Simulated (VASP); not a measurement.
Write the native input for VASP 6.6.1 that does the following.

- Task: relaxation of shape and atoms at fixed volume
- Functional: PBE
- Potentials or basis: VASP PAW PBE potentials, release 64 (Zn)
- Cutoff: 600 eV
- k mesh: 26 × 26 × 26
- Occupations: gaussian, width 0.1 eV
- Spin: no spin polarisation
- Dipole correction: no
- Further INCAR settings: ALGO = Fast; EDIFF = 1e-06; IBRION = 2; EDIFFG = -0.01; NSW = 50; ISIF = 4

The structure of Zn lies in POSCAR:

```
Zn
1.0
   -1.6381106795      1.6381106795      1.2699988127
    1.6381106795     -1.6381106795      1.2699988127
    1.6381106795      1.6381106795     -1.2699988127
Zn
1
Direct
    0.5000000000      0.5000000000      0.0000000000
```

These files were run (other wordings do the same):

INCAR

```
ALGO = Fast
EDIFF = 1E-6
EDIFFG = -0.01
ENCUT = 600
GGA = PE
IBRION = 2
ISIF = 4
ISMEAR = 0
LASPH = True
LCHARG = False
LREAL = False
LWAVE = False
NELM = 80
NSW = 50
PREC = Accurate
SIGMA = 0.1
```

KPOINTS

```
k-points
0
Gamma
  26 26 26
```

Potentials or basis: VASP PAW PBE potentials, release 64 (Zn).

Run with:

```bash
$ cat potpaw_PBE.64/Zn/POTCAR > POTCAR
$ mpirun -np 1 vasp_std > vasp.out
```

It gave:

```json
{"Energy gained by relaxing": "1.0 meV/atom", "Ionic steps": "4", "Pressure after relaxing": "11.7 GPa", "Band gap on the k mesh": "zero (bands 6 and 7 overlap by 5.56 eV)"}
```

It took 2.4 min on 1 thread of Intel(R) Xeon(R) 6975P-C (Granite Rapids), with other jobs on the host, peak memory 0.35 GiB.
